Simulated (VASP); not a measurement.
# ZnSe (P4/nmm) in VASP: single point with PBE-based screened hybrid with 15 % exact exchange

Aim: the single point of ZnSe with PBE-based screened hybrid with 15 % exact exchange.

All numbers are computed with VASP 6.6.1; they aren't measurements. Logs are shortened: lines on timing, memory, paths and dates and some standing lists are left out, and cuts for length are marked.

### Step 1. The cell of the first run

It takes space group P4/nmm (No. 129, tetragonal). The conventional cell has a = 4.108 Å, b = 4.108 Å, c = 6.070 Å, α = 90.00°, β = 90.00°, γ = 90.00°. Se (site symmetry 4mm) has 4 Zn at 2.54 Å within 3.4 Å. Within 3.4 Å of Zn (site symmetry -4m2) lie 4 Se at 2.54 Å and 4 Zn at 2.90 Å.

### Step 2. Single point, PBE-based screened hybrid with 15 % exact exchange

File POSCAR:

```
ZnSe
1.0
    4.1077020000      0.0000000000      0.0000000000
    0.0000000000      4.1077020000      0.0000000000
    0.0000000000      0.0000000000      6.0703500000
Se Zn
2 2
Direct
    0.5000000000      0.0000000000      0.7537200000
    0.0000000000      0.5000000000      0.2462800000
    0.5000000000      0.5000000000      0.0000000000
    0.0000000000      0.0000000000      0.0000000000
```

File INCAR.step1:

```
SYSTEM = ZnSe
  PREC = Accurate
  ENCUT = 520
  EDIFF = 1E-5
  ISMEAR = -1
  SIGMA = 0.05
  LREAL = .FALSE.
  LASPH = .TRUE.
  NELM = 80
  ALGO = Normal
  ISIF = 2
  LWAVE = .TRUE.
  LCHARG = .FALSE.
  GGA = PE
  NBANDS = 26
```

File INCAR.step2:

```
SYSTEM = ZnSe
  PREC = Accurate
  ENCUT = 520
  EDIFF = 1E-7
  ISMEAR = -1
  SIGMA = 0.05
  LREAL = .FALSE.
  LASPH = .TRUE.
  NELM = 80
  ALGO = Normal
  ISIF = 2
  LWAVE = .FALSE.
  LCHARG = .FALSE.
  GGA = PE
  LHFCALC = .TRUE.
  AEXX = 0.15
  HFSCREEN = 0.2
  PRECFOCK = Normal
  ISTART = 1
  NBANDS = 26
```

File KPOINTS:

```
Automatic mesh
0
G
  4 4 3
  0 0 0
```

Potentials or basis: VASP PAW PBE potentials, release 64 (Se, Zn).

Launch:

```
$ cat potpaw_PBE.64/Se/POTCAR potpaw_PBE.64/Zn/POTCAR > POTCAR
$ cp INCAR.step1 INCAR
$ mpirun -np 1 vasp_std > vasp.out
$ cp INCAR.step2 INCAR
$ mpirun -np 1 vasp_std > vasp.out
```

OUTCAR:

```text
SYSTEM = ZnSe
   PREC = Accurate
   ENCUT = 520
   EDIFF = 1E-7
   ISMEAR = -1
   LREAL = .FALSE.
   LASPH = .TRUE.
   NELM = 80
   ISIF = 2
   GGA = PE
   LHFCALC = .TRUE.
   AEXX = 0.15
   HFSCREEN = 0.2
   PRECFOCK = Normal
   ISTART = 1

 ion  position               nearest neighbor table
   1  0.500  0.000  0.754-   3 2.54   4 2.54   3 2.54   4 2.54
   2  0.000  0.500  0.246-   3 2.54   4 2.54   4 2.54   3 2.54
   3  0.500  0.500  0.000-   1 2.54   2 2.54   1 2.54   2 2.54   4 2.90   4 2.90   4 2.90   4 2.90

   4  0.000  0.000  0.000-   1 2.54   2 2.54   2 2.54   1 2.54   3 2.90   3 2.90   3 2.90   3 2.90

  LATTYP: Found a simple tetragonal cell.
 ALAT       =     4.1077020000
 C/A-ratio  =     1.4777970749

  Lattice vectors:

 A1 = (   4.1077020000,   0.0000000000,   0.0000000000)
 A2 = (   0.0000000000,   4.1077020000,   0.0000000000)
 A3 = (   0.0000000000,   0.0000000000,   6.0703500000)

Analysis of symmetry for initial positions (statically):
=====================================================================
 Subroutine PRICEL returns:
 Original cell was already a primitive cell.

 Routine SETGRP: Setting up the symmetry group for a
 simple tetragonal supercell.

 Subroutine GETGRP returns: Found 16 space group operations
 (whereof  8 operations were pure point group operations)
 out of a pool of 16 trial point group operations.

The static configuration has the point symmetry D_2d.
 The point group associated with its full space group is D_4h.

Analysis of symmetry for dynamics (positions and initial velocities):
=====================================================================
 Subroutine PRICEL returns:
 Original cell was already a primitive cell.

 Routine SETGRP: Setting up the symmetry group for a
 simple tetragonal supercell.

 Subroutine GETGRP returns: Found 16 space group operations
 (whereof  8 operations were pure point group operations)
 out of a pool of 16 trial point group operations.

The dynamic configuration has the point symmetry D_2d.
 The point group associated with its full space group is D_4h.

 Subroutine INISYM returns: Found 16 space group operations
 (whereof  8 operations are pure point group operations),
 and found     1 'primitive' translations

----------------------------------------------------------------------------------------

                                     Primitive cell

  volume of cell :     102.4263

  direct lattice vectors                    reciprocal lattice vectors
     4.107702000  0.000000000  0.000000000     0.243445118  0.000000000  0.000000000
     0.000000000  4.107702000  0.000000000     0.000000000  0.243445118  0.000000000
     0.000000000  0.000000000  6.070350000     0.000000000  0.000000000  0.164735147

  length of vectors
     4.107702000  4.107702000  6.070350000     0.243445118  0.243445118  0.164735147

  position of ions in fractional coordinates (direct lattice)
     0.500000000  0.000000000  0.753720000
     0.000000000  0.500000000  0.246280000
     0.500000000  0.500000000  0.000000000
     0.000000000  0.000000000  0.000000000

  ion indices of the primitive-cell ions
   primitive index   ion index
                 1           1
                 2           2
                 3           3
                 4           4

----------------------------------------------------------------------------------------

 KPOINTS: Automatic mesh

Automatic generation of k-mesh.
 Grid dimensions read from file:
 generate k-points for:    4    4    3

 Generating k-lattice:

  Cartesian coordinates                     Fractional coordinates (reciprocal lattice)
     0.060861280  0.000000000  0.000000000     0.250000000  0.000000000  0.000000000
     0.000000000  0.060861280  0.000000000     0.000000000  0.250000000  0.000000000
     0.000000000  0.000000000  0.054911716     0.000000000  0.000000000  0.333333333

  Length of vectors
     0.060861280  0.060861280  0.054911716

  Shift w.r.t. Gamma in fractional coordinates (k-lattice)
     0.000000000  0.000000000  0.000000000

 Subroutine IBZKPT returns following result:
 ===========================================

 Found     12 irreducible k-points:

 Following reciprocal coordinates:
            Coordinates               Weight
  0.000000  0.000000  0.000000      1.000000
  0.250000  0.000000  0.000000      4.000000
  0.500000  0.000000  0.000000      2.000000
  0.250000  0.250000  0.000000      4.000000
  0.500000  0.250000  0.000000      4.000000
  0.500000  0.500000  0.000000      1.000000
  0.000000  0.000000  0.333333      2.000000
  0.250000  0.000000  0.333333      8.000000
  0.500000  0.000000  0.333333      4.000000
  0.250000  0.250000  0.333333      8.000000
  0.500000  0.250000  0.333333      8.000000
  0.500000  0.500000  0.333333      2.000000
   k-points           NKPTS =     12   k-points in BZ     NKDIM =     48   number of bands    NBANDS=     26
   number of dos      NEDOS =    301   number of ions     NIONS =      4
   total plane-waves  NPLWV =  49152
   dimension x,y,z NGX =    32 NGY =   32 NGZ =   48
   dimension x,y,z NGXF=    64 NGYF=   64 NGZF=   96
   ions per type =               2   2
   NGX,Y,Z   is equivalent  to a cutoff of  12.95, 12.95, 13.15 a.u.
   NGXF,Y,Z  is equivalent  to a cutoff of  25.90, 25.90, 26.29 a.u.
 SYSTEM =  ZnSe
   PREC   = accura    normal or accurate (medium, high low for compatibility)
   ISTART =      1    job   : 0-new  1-cont  2-samecut
   ICHARG =      0    charge: 1-file 2-atom 10-const
   ISPIN  =      1    spin polarized calculation?
   LNONCOLLINEAR =      F non collinear calculations
   LSORBIT =      F    spin-orbit coupling
   LASPH  =      T    aspherical Exc in radial PAW
   ENCUT  =  520.0 eV  38.22 Ry    6.18 a.u.   7.64  7.64 11.29*2*pi/ulx,y,z
   NELM   =     80;   NELMIN=  2; NELMDL=  0     # of ELM steps
   EDIFF  = 0.1E-06   stopping-criterion for ELM
   LREAL  =      F    real-space projection
   EDIFFG = 0.1E-05   stopping-criterion for IOM
   NSW    =      0    number of steps for IOM
   IBRION =     -1    ionic relax: 0-MD 1-quasi-New 2-CG
   NFREE  =      0    steps in history (QN), initial steepest desc. (CG)
   ISIF   =      2    stress and relaxation
   ISYM   =      3    0-nonsym 1-usesym 2-fastsym
   POTIM  = 0.5000    time-step for ionic-motion
   TEBEG  =    0.0;   TEEND  =   0.0 temperature during run
   PSTRESS=    0.0 pullay stress
   NELECT =      36.0000    total number of electrons
   NUPDOWN=      -1.0000    fix difference up-down
   EMIN   =  10.00;   EMAX   =-10.00  energy-range for DOS
   EFERMI =   0.00;   METHOD = LEGACY
   ISMEAR =    -1;   SIGMA  =   0.05  broadening in eV -4-tet -1-fermi 0-gaus
   EFERMI_NEDOS =   21; number of points for ismear=-14 and -15
   IALGO  =     38    algorithm
   IMIX   =      1    mixing-type and parameters
     AMIX     =   0.40;   BMIX     =  1.00
     AMIX_MAG =   1.60;   BMIX_MAG =  1.00
  volume/ion in A,a.u.               =      25.61       172.80
  Fermi-wavevector in a.u.,A,eV,Ry     =   1.155328  2.183253 18.160809  1.334782
  Thomas-Fermi vector in A             =   2.291957
   LORBIT       =      0    0 simple, 1 ext, 2 COOP (PROOUT), +10 PAW based schemes
   GGA     = PE    functional components
   LHFCALC =     T    Hartree Fock is set to
   PRECFOCK=normal    Normal, Fast or Accurate (Low or Medium for compatibility)
   ENCUT4O =  -1.0   cutoff for four orbital integrals eV
   NKREDX  =     1    reduce k-point grid by
   NKREDY  =     1    reduce k-point grid by
   NKREDZ  =     1    reduce k-point grid by
   AEXX    =    0.1500 exact exchange contribution
   HFSCREEN=    0.2000 screening length (either q_TF or 0.3 A-1)
   HFSCREENC=   0.2000 screening length for correlation (either q_TF or 0.3 A-1)
   ENCUTFOCK=  -1.0 apply spherical cutoff to Coloumb kernel
   IVDW    =     0    specifies the selected vdW correction
   LEPSILON=     F    determine dielectric tensor
   LRPA    =     F    only Hartree local field effects (RPA)
 non-spin polarized calculation
  energy-cutoff  :      520.00
  volume of cell :      102.43
 maximum number of plane-waves:      2775
 NGX is ok and might be reduce to    32

 number of electron      35.9999984 magnetization

 Free energy of the ion-electron system (eV)
  ---------------------------------------------------
  ext. energy  EPLUGINS =         0.00000000
  ---------------------------------------------------
  free energy    TOTEN  =       -12.97791801 eV

  energy without entropy =      -12.97791801  energy(sigma->0) =      -12.97791801

 E-fermi :   1.3768     XC(G=0):  -7.7776

 val. band max:        0.2613473049   @ k =   0.0000   0.0000   0.0000
 cond. band min:       2.8050046799   @ k =   0.0000   0.0000   0.0000
 fundamental gap:      2.5436573750
 Fermi energy:         1.3767684101

 k-point     1 :       0.0000    0.0000    0.0000
  band No.  band energies     occupation
      1     -13.2970      2.00000
      2     -12.3322      2.00000
      3      -7.4982      2.00000
      4      -7.4189      2.00000
      5      -7.3912      2.00000
      6      -7.3912      2.00000
[... 18 lines left out ...]
     25      10.9980      0.00000
     26      11.6159      0.00000

 k-point     2 :       0.2500    0.0000    0.0000
  band No.  band energies     occupation
      1     -13.0485      2.00000
      2     -12.3417      2.00000
      3      -7.4354      2.00000
      4      -7.3281      2.00000
      5      -7.3068      2.00000
      6      -7.2970      2.00000
[... 18 lines left out ...]
     25       8.8834      0.00000
     26       9.0594      0.00000

 k-point     3 :       0.5000    0.0000    0.0000
  band No.  band energies     occupation
      1     -12.5682      2.00000
      2     -12.5682      2.00000
      3      -7.2521      2.00000
      4      -7.2521      2.00000
      5      -7.1599      2.00000
      6      -7.1599      2.00000
[... 18 lines left out ...]
     25       8.3289      0.00000
     26       8.3289      0.00000

 k-point     4 :       0.2500    0.2500    0.0000
  band No.  band energies     occupation
      1     -12.8301      2.00000
      2     -12.3124      2.00000
      3      -7.4985      2.00000
      4      -7.2735      2.00000
      5      -7.2678      2.00000
      6      -7.2030      2.00000
[... 18 lines left out ...]
     25       8.6673      0.00000
     26       9.8153      0.00000

 k-point     5 :       0.5000    0.2500    0.0000
  band No.  band energies     occupation
      1     -12.4390      2.00000
      2     -12.4390      2.00000
      3      -7.3712      2.00000
      4      -7.3712      2.00000
      5      -7.1706      2.00000
      6      -7.1706      2.00000
[... 18 lines left out ...]
     25      10.9438      0.00000
     26      10.9438      0.00000

 k-point     6 :       0.5000    0.5000    0.0000
  band No.  band energies     occupation
      1     -12.3005      2.00000
      2     -12.3005      2.00000
      3      -7.4673      2.00000
      4      -7.4673      2.00000
      5      -7.1269      2.00000
      6      -7.1269      2.00000
[... 18 lines left out ...]
     25      11.8149      0.00000
     26      11.8149      0.00000

 k-point     7 :       0.0000    0.0000    0.3333
  band No.  band energies     occupation
      1     -13.2039      2.00000
      2     -12.4554      2.00000
      3      -7.4982      2.00000
      4      -7.3992      2.00000
      5      -7.3942      2.00000
      6      -7.3942      2.00000
[... 18 lines left out ...]
     25       9.4200      0.00000
     26       9.6687      0.00000

 k-point     8 :       0.2500    0.0000    0.3333
  band No.  band energies     occupation
      1     -12.9740      2.00000
      2     -12.4269      2.00000
      3      -7.4359      2.00000
      4      -7.3328      2.00000
      5      -7.3084      2.00000
      6      -7.2973      2.00000
[... 18 lines left out ...]
     25       8.5386      0.00000
     26       8.7235      0.00000

 k-point     9 :       0.5000    0.0000    0.3333
  band No.  band energies     occupation
      1     -12.5618      2.00000
      2     -12.5618      2.00000
      3      -7.2525      2.00000
      4      -7.2525      2.00000
      5      -7.1547      2.00000
      6      -7.1547      2.00000
[... 18 lines left out ...]
     25       9.5538      0.00000
     26       9.5538      0.00000

 k-point    10 :       0.2500    0.2500    0.3333
  band No.  band energies     occupation
      1     -12.7716      2.00000
      2     -12.3729      2.00000
      3      -7.5004      2.00000
      4      -7.2740      2.00000
      5      -7.2532      2.00000
      6      -7.2060      2.00000
[... 18 lines left out ...]
     25       8.5986      0.00000
     26       9.6364      0.00000

 k-point    11 :       0.5000    0.2500    0.3333
  band No.  band energies     occupation
      1     -12.4347      2.00000
      2     -12.4347      2.00000
      3      -7.3701      2.00000
      4      -7.3701      2.00000
      5      -7.1712      2.00000
      6      -7.1712      2.00000
[... 18 lines left out ...]
     25       9.2816      0.00000
     26       9.2816      0.00000

 k-point    12 :       0.5000    0.5000    0.3333
  band No.  band energies     occupation
      1     -12.2988      2.00000
      2     -12.2988      2.00000
      3      -7.4645      2.00000
      4      -7.4645      2.00000
      5      -7.1280      2.00000
      6      -7.1280      2.00000
[... 18 lines left out ...]
     25       9.7487      0.00000
     26       9.7487      0.00000

------------------------ aborting loop because EDIFF is reached ----------------------------------------

  FORCE on cell =-STRESS in cart. coord.  units (eV):
  Direction    XX          YY          ZZ          XY          YZ          ZX
  --------------------------------------------------------------------------------------
  -------------------------------------------------------------------------------------
  Total       -0.2182389     -0.2182389     -0.6544888      0.0000000      0.0000000      0.0000000
  in kB       -3.4137453     -3.4137453    -10.2376724      0.0000000      0.0000000      0.0000000
  external PRESSURE =      -5.6883876 kB  Pullay stress =       0.0000000 kB

 VOLUME and BASIS-vectors are now :
 -----------------------------------------------------------------------------
  energy-cutoff  :      520.00
  volume of cell :      102.43
      direct lattice vectors                 reciprocal lattice vectors
     4.107702000  0.000000000  0.000000000     0.243445118  0.000000000  0.000000000
     0.000000000  4.107702000  0.000000000     0.000000000  0.243445118  0.000000000
     0.000000000  0.000000000  6.070350000     0.000000000  0.000000000  0.164735147

 POSITION                                       TOTAL-FORCE (eV/Angst)
 -----------------------------------------------------------------------------------
      2.05385      0.00000      4.57534         0.000000      0.000000      0.256175
      0.00000      2.05385      1.49501         0.000000      0.000000     -0.256175
      2.05385      2.05385      0.00000        -0.000000     -0.000000      0.000000
      0.00000      0.00000      0.00000         0.000000      0.000000      0.000000
 -----------------------------------------------------------------------------------
    total drift:                                0.000000      0.000004     -0.000041

  FREE ENERGIE OF THE ION-ELECTRON SYSTEM (eV)
  ---------------------------------------------------
  free  energy   TOTEN  =       -12.9779180111 eV

  energy  without entropy=      -12.9779180110  energy(sigma->0) =      -12.97791801
```

Run time: 62 min. Hardware: 1 thread of Oxide Virtual Turin-like, shared host; peak memory 0.33 GiB.

What came out:

```yaml
Free_energy: -12.9779 eV
Pressure: -0.6 GPa
Largest_force: 0.256 eV/Å
Band_gap_on_the_k_mesh: 2.54 eV
```

Forces on the atoms (eV/Å):
```
Se   0.000  0.000  0.256
Se   0.000  0.000 -0.256
Zn   0.000  0.000  0.000
Zn   0.000  0.000  0.000
```

Caveat: the PAW data sets were made with another functional, which shifts forces and pressure a little.
